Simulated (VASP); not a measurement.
CsI:

```xyz
2
Lattice="4.4735 0.0000 0.0000 0.0000 4.4735 0.0000 0.0000 0.0000 4.4735" Properties=species:S:1:pos:R:3 pbc="T T T"
Cs    0.0000    0.0000    0.0000
I     2.2367    2.2367    2.2367
```

Base run:

| Property | Result |
| --- | --- |
| Program | VASP 6.6.1 |
| Functional | RPBE |
| Dispersion | D3(BJ) |
| Potentials or basis | VASP PAW PBE potentials, release 64 (Cs_sv, I) |
| Cutoff | 500 eV |
| k mesh | 6 × 6 × 6 |
| Occupations | fermi-dirac, width 0.05 eV |
| Spin | no spin polarisation |

Its results: band gap on the k mesh 4.26 eV, indirect (least direct gap 4.34 eV); pressure -6.3 GPa.

Task: The run is repeated on the same cell with these changes: functional from RPBE to revPBE; dispersion from D3(BJ) to D4. What comes out?

Result: Band gap on the k mesh 4.23 eV, indirect (least direct gap 4.30 eV); pressure 1.7 GPa.

Several settings changed at once, so the effect can't be laid on one alone.

Caveats: the PAW data sets were made with another functional, which shifts forces and pressure a little; spin-orbit coupling is left out, which moves the levels of the heavy elements.

A k mesh can miss the band edges.

Wall time of the runs with 2 atoms in the input: RPBE+D3(BJ) single point, 11 s; revPBE+D4 single point, 14 s. They ran on one MPI rank of Intel Xeon 6975P-C (Granite Rapids). Launch command: `mpirun -np 1 vasp_std > vasp.out`. This isn't a like-for-like benchmark. The hosts were shared, so the times are rough.
